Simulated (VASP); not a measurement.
# Cd3O2 (P-3m1) in VASP: further runs

The runs below take Cd3O2 through single point, with PBE.

Everything below comes from runs of VASP 6.6.1. Logs are shortened: lines on timing, memory, paths and dates and some standing lists are left out, and cuts for length are marked.

## 1. The cell of the first run

The structure is trigonal, space group P-3m1 (No. 164). Conventional cell: a = 3.377 Å, b = 3.377 Å, c = 7.957 Å, α = 90.00°, β = 90.00°, γ = 120.00°. Cd (site symmetry -3m) has 6 O at 2.39 Å within 3.2 Å. Within 3.2 Å of Cd (site symmetry 3m) lie 3 O at 2.40 Å and 3 Cd at 3.08 Å. O (site symmetry 3m) has 6 Cd at 2.39 to 2.40 Å within 3.2 Å.

## 2. Single point, PBE

Contents of INCAR:

```
  PREC = Accurate
  ENCUT = 600
  EDIFF = 1E-6
  ISMEAR = 0
  SIGMA = 0.1
  LREAL = False
  LASPH = True
  NELM = 120
  ALGO = Normal
  ISIF = 2
  LWAVE = False
  LCHARG = False
  GGA = PE
  NBANDS = 32
  GGA_COMPAT = False
```

Contents of KPOINTS:

```
Automatic mesh
0
Gamma
  6 6 2
```

Contents of POSCAR:

```
Cd3O2
1.0
    3.3773682620      0.0000000000      0.0000000000
   -1.6886841310      2.9248867128      0.0000000000
    0.0000000000      0.0000000000      7.9568891381
Cd O
3 2
Direct
    0.0000000000      0.0000000000      0.0000000000
    0.6666666667      0.3333333333      0.3502680713
    0.3333333333      0.6666666667      0.6497319287
    0.6666666667      0.3333333333      0.8259609529
    0.3333333333      0.6666666667      0.1740390471
```

Potentials or basis: VASP PAW PBE potentials, release 64 (Cd, O).

Launch:

```console
$ cat potpaw_PBE.64/Cd/POTCAR potpaw_PBE.64/O/POTCAR > POTCAR
$ mpirun -np 1 vasp_std > vasp.out
```

OUTCAR:

```text
PREC = Accurate
   ENCUT = 600
   EDIFF = 1E-6
   ISMEAR = 0
   LREAL = False
   LASPH = True
   NELM = 120
   ISIF = 2
   GGA = PE

 ion  position               nearest neighbor table
   1  0.000  0.000  0.000-   4 2.39   5 2.39   5 2.39   4 2.39   4 2.39   5 2.39   2 3.40   3 3.40
                             3 3.40   2 3.40   3 3.40   2 3.40
   2  0.667  0.333  0.350-   5 2.40   5 2.40   5 2.40   3 3.08   3 3.08   3 3.08   1 3.40   1 3.40
                             1 3.40
   3  0.333  0.667  0.650-   4 2.40   4 2.40   4 2.40   2 3.08   2 3.08   2 3.08   1 3.40   1 3.40
                             1 3.40
   4  0.667  0.333  0.826-   1 2.39   1 2.39   1 2.39   3 2.40   3 2.40   3 2.40
   5  0.333  0.667  0.174-   1 2.39   1 2.39   1 2.39   2 2.40   2 2.40   2 2.40

  LATTYP: Found a hexagonal cell.
 ALAT       =     3.3773682620
 C/A-ratio  =     2.3559435989

  Lattice vectors:

 A1 = (   3.3773682620,   0.0000000000,   0.0000000000)
 A2 = (  -1.6886841310,   2.9248867128,   0.0000000000)
 A3 = (   0.0000000000,   0.0000000000,   7.9568891381)

Analysis of symmetry for initial positions (statically):
=====================================================================
 Subroutine PRICEL returns:
 Original cell was already a primitive cell.

 Routine SETGRP: Setting up the symmetry group for a
 hexagonal supercell.

 Subroutine GETGRP returns: Found 12 space group operations
 (whereof 12 operations were pure point group operations)
 out of a pool of 24 trial point group operations.

The static configuration has the point symmetry D_3d.

Analysis of symmetry for dynamics (positions and initial velocities):
=====================================================================
 Subroutine PRICEL returns:
 Original cell was already a primitive cell.

 Routine SETGRP: Setting up the symmetry group for a
 hexagonal supercell.

 Subroutine GETGRP returns: Found 12 space group operations
 (whereof 12 operations were pure point group operations)
 out of a pool of 24 trial point group operations.

The dynamic configuration has the point symmetry D_3d.

 Subroutine INISYM returns: Found 12 space group operations
 (whereof 12 operations are pure point group operations),
 and found     1 'primitive' translations

----------------------------------------------------------------------------------------

                                     Primitive cell

  volume of cell :      78.6015

  direct lattice vectors                    reciprocal lattice vectors
     3.377368262  0.000000000  0.000000000     0.296088529  0.170946792  0.000000000
    -1.688684131  2.924886713  0.000000000     0.000000000  0.341893584  0.000000000
     0.000000000  0.000000000  7.956889138     0.000000000  0.000000000  0.125677257

  length of vectors
     3.377368262  3.377368262  7.956889138     0.341893584  0.341893584  0.125677257

  position of ions in fractional coordinates (direct lattice)
     0.000000000  0.000000000  0.000000000
     0.666666667  0.333333333  0.350268071
     0.333333333  0.666666667  0.649731929
     0.666666667  0.333333333  0.825960953
     0.333333333  0.666666667  0.174039047

  ion indices of the primitive-cell ions
   primitive index   ion index
                 1           1
                 2           2
                 3           3
                 4           4
                 5           5

----------------------------------------------------------------------------------------

 KPOINTS: Automatic mesh

Automatic generation of k-mesh.
 Grid dimensions read from file:
 generate k-points for:    6    6    2

 Generating k-lattice:

  Cartesian coordinates                     Fractional coordinates (reciprocal lattice)
     0.049348088  0.028491132  0.000000000     0.166666667  0.000000000  0.000000000
     0.000000000  0.056982264  0.000000000     0.000000000  0.166666667  0.000000000
     0.000000000  0.000000000  0.062838628     0.000000000  0.000000000  0.500000000

  Length of vectors
     0.056982264  0.056982264  0.062838628

  Shift w.r.t. Gamma in fractional coordinates (k-lattice)
     0.000000000  0.000000000  0.000000000

 Subroutine IBZKPT returns following result:
 ===========================================

 Found     14 irreducible k-points:

 Following reciprocal coordinates:
            Coordinates               Weight
  0.000000  0.000000  0.000000      1.000000
  0.166667  0.000000  0.000000      6.000000
  0.333333  0.000000  0.000000      6.000000
  0.500000  0.000000  0.000000      3.000000
  0.166667  0.166667  0.000000      6.000000
  0.333333  0.166667  0.000000     12.000000
  0.333333  0.333333  0.000000      2.000000
  0.000000  0.000000  0.500000      1.000000
  0.166667  0.000000  0.500000      6.000000
  0.333333  0.000000  0.500000      6.000000
  0.500000  0.000000  0.500000      3.000000
  0.166667  0.166667  0.500000      6.000000
  0.333333  0.166667  0.500000     12.000000
  0.333333  0.333333  0.500000      2.000000
   k-points           NKPTS =     14   k-points in BZ     NKDIM =     14   number of bands    NBANDS=     32
   number of dos      NEDOS =    301   number of ions     NIONS =      5
   total plane-waves  NPLWV =  50176
   dimension x,y,z NGX =    28 NGY =   28 NGZ =   64
   dimension x,y,z NGXF=    56 NGYF=   56 NGZF=  128
   ions per type =               3   2
   NGX,Y,Z   is equivalent  to a cutoff of  13.78, 13.78, 13.37 a.u.
   NGXF,Y,Z  is equivalent  to a cutoff of  27.57, 27.57, 26.74 a.u.
 SYSTEM =  unknown system
   PREC   = accura    normal or accurate (medium, high low for compatibility)
   ISTART =      0    job   : 0-new  1-cont  2-samecut
   ICHARG =      2    charge: 1-file 2-atom 10-const
   ISPIN  =      1    spin polarized calculation?
   LNONCOLLINEAR =      F non collinear calculations
   LSORBIT =      F    spin-orbit coupling
   LASPH  =      T    aspherical Exc in radial PAW
   ENCUT  =  600.0 eV  44.10 Ry    6.64 a.u.   6.75  6.75 15.89*2*pi/ulx,y,z
   NELM   =    120;   NELMIN=  2; NELMDL= -5     # of ELM steps
   EDIFF  = 0.1E-05   stopping-criterion for ELM
   LREAL  =      F    real-space projection
   EDIFFG = 0.1E-04   stopping-criterion for IOM
   NSW    =      0    number of steps for IOM
   IBRION =     -1    ionic relax: 0-MD 1-quasi-New 2-CG
   NFREE  =      0    steps in history (QN), initial steepest desc. (CG)
   ISIF   =      2    stress and relaxation
   ISYM   =      2    0-nonsym 1-usesym 2-fastsym
   POTIM  = 0.5000    time-step for ionic-motion
   TEBEG  =    0.0;   TEEND  =   0.0 temperature during run
   PSTRESS=    0.0 pullay stress
   NELECT =      48.0000    total number of electrons
   NUPDOWN=      -1.0000    fix difference up-down
   EMIN   =  10.00;   EMAX   =-10.00  energy-range for DOS
   EFERMI =   0.00;   METHOD = LEGACY
   ISMEAR =     0;   SIGMA  =   0.10  broadening in eV -4-tet -1-fermi 0-gaus
   EFERMI_NEDOS =   21; number of points for ismear=-14 and -15
   IALGO  =     38    algorithm
   IMIX   =      4    mixing-type and parameters
     AMIX     =   0.40;   BMIX     =  1.00
     AMIX_MAG =   1.60;   BMIX_MAG =  1.00
  volume/ion in A,a.u.               =      15.72       106.09
  Fermi-wavevector in a.u.,A,eV,Ry     =   1.388923  2.624685 26.247114  1.929108
  Thomas-Fermi vector in A             =   2.513003
   LORBIT       =      0    0 simple, 1 ext, 2 COOP (PROOUT), +10 PAW based schemes
   GGA     = PE    functional components
   LHFCALC =     F    Hartree Fock is set to
   AEXX    =    0.0000 exact exchange contribution
   IVDW    =     0    specifies the selected vdW correction
   LEPSILON=     F    determine dielectric tensor
   LRPA    =     F    only Hartree local field effects (RPA)
 non-spin polarized calculation
 Gauss-broadening in eV      SIGMA  =   0.10
  energy-cutoff  :      600.00
  volume of cell :       78.60
 maximum number of plane-waves:      2672
 NGX is ok and might be reduce to    28
   NGX = 13   NGY = 13   NGZ = 31

 number of electron      48.0000009 magnetization

 Free energy of the ion-electron system (eV)
  ---------------------------------------------------
  ext. energy  EPLUGINS =         0.00000000
  ---------------------------------------------------
  free energy    TOTEN  =       -15.93369547 eV

  energy without entropy =      -15.92741647  energy(sigma->0) =      -15.93055597

 E-fermi :   2.6893     XC(G=0): -11.1334

 val. band max:        2.2769642877   @ k =   0.5000   0.0000   0.0000
 cond. band min:       2.7094344033   @ k =   0.1667   0.0000   0.5000
 fundamental gap:      0.4324701156
 Fermi energy:         2.6892767594

 k-point     1 :       0.0000    0.0000    0.0000
  band No.  band energies     occupation
      1     -15.4976      2.00000
      2     -15.1441      2.00000
      3      -6.1273      2.00000
      4      -5.9744      2.00000
      5      -5.9111      2.00000
      6      -5.9111      2.00000
[... 24 lines left out ...]
     31      13.7924      0.00000
     32      13.7924      0.00000

 k-point     2 :       0.1667    0.0000    0.0000
  band No.  band energies     occupation
      1     -15.3846      2.00000
      2     -15.1093      2.00000
      3      -6.0999      2.00000
      4      -5.9644      2.00000
      5      -5.8823      2.00000
      6      -5.8386      2.00000
[... 24 lines left out ...]
     31      12.2283      0.00000
     32      13.2303      0.00000
[... 383 lines left out ...]
     31      10.4553      0.00000
     32      11.0617      0.00000

 k-point    14 :       0.3333    0.3333    0.5000
  band No.  band energies     occupation
      1     -14.9790      2.00000
      2     -14.9790      2.00000
      3      -6.2090      2.00000
      4      -5.9630      2.00000
      5      -5.9630      2.00000
      6      -5.8398      2.00000
[... 24 lines left out ...]
     31      10.3204      0.00000
     32      10.3204      0.00000

------------------------ aborting loop because EDIFF is reached ----------------------------------------

  FORCE on cell =-STRESS in cart. coord.  units (eV):
  Direction    XX          YY          ZZ          XY          YZ          ZX
  --------------------------------------------------------------------------------------
  -------------------------------------------------------------------------------------
  Total       -0.1424951     -0.1424951      0.3996508      0.0000000      0.0000000      0.0000000
  in kB       -2.9045558     -2.9045558      8.1463014      0.0000000      0.0000000      0.0000000
  external PRESSURE =       0.7790632 kB  Pullay stress =       0.0000000 kB

 VOLUME and BASIS-vectors are now :
 -----------------------------------------------------------------------------
  energy-cutoff  :      600.00
  volume of cell :       78.60
      direct lattice vectors                 reciprocal lattice vectors
     3.377368262  0.000000000  0.000000000     0.296088529  0.170946792  0.000000000
    -1.688684131  2.924886713  0.000000000     0.000000000  0.341893584  0.000000000
     0.000000000  0.000000000  7.956889138     0.000000000  0.000000000  0.125677257

 POSITION                                       TOTAL-FORCE (eV/Angst)
 -----------------------------------------------------------------------------------
      0.00000      0.00000      0.00000        -0.000000      0.000000      0.000000
      1.68868      0.97496      2.78704        -0.000000      0.000000      0.113732
     -0.00000      1.94992      5.16984         0.000000     -0.000000     -0.113732
      1.68868      0.97496      6.57208        -0.000000     -0.000000      0.054134
     -0.00000      1.94992      1.38481        -0.000000      0.000000     -0.054134
 -----------------------------------------------------------------------------------
    total drift:                                0.000000      0.000000      0.000000

  FREE ENERGIE OF THE ION-ELECTRON SYSTEM (eV)
  ---------------------------------------------------
  free  energy   TOTEN  =       -15.9336954711 eV

  energy  without entropy=      -15.9274164746  energy(sigma->0) =      -15.93055597
```

It took 21 s on 1 thread of Intel Xeon 6975P-C (Granite Rapids), shared host; peak memory 0.22 GiB.

What came out:

| Quantity | Value |
| --- | --- |
| Free energy | -15.9337 eV |
| Pressure | 0.1 GPa |
| Largest force | 0.114 eV/Å |
| Band gap on the k mesh | zero (band 24 reaches 3.92 eV, above the bottom of band 25 at 1.05 eV) |

Forces on the atoms (eV/Å):
```
Cd   0.000  0.000  0.000
Cd   0.000  0.000  0.114
Cd   0.000  0.000 -0.114
O    0.000  0.000  0.054
O    0.000  0.000 -0.054
```

Levels at points of the mesh, in eV from the Fermi level:
```csv
k point,band 20,band 21,band 22,band 23,band 24,band 25,band 26,band 27,band 28,band 29
"(0.00, 0.00, 0.00)",-3.87,-2.23,-2.23,-1.66,-1.66,0.56,0.72,6.20,7.19,10.87
"(0.50, 0.00, 0.00)",-3.79,-2.97,-2.77,-1.85,-0.41,0.53,2.88,3.60,5.50,5.74
"(0.00, 0.00, 0.50)",-2.22,-2.22,-2.07,-1.66,-1.66,-1.64,2.55,4.17,10.26,10.26
"(0.50, 0.00, 0.50)",-3.56,-2.87,-2.75,-1.96,-0.42,0.05,3.48,4.01,4.44,6.85
```

Caveat: the k points lie up to 0.39 Å⁻¹ apart.

(Part 1 of 2 ends here.)
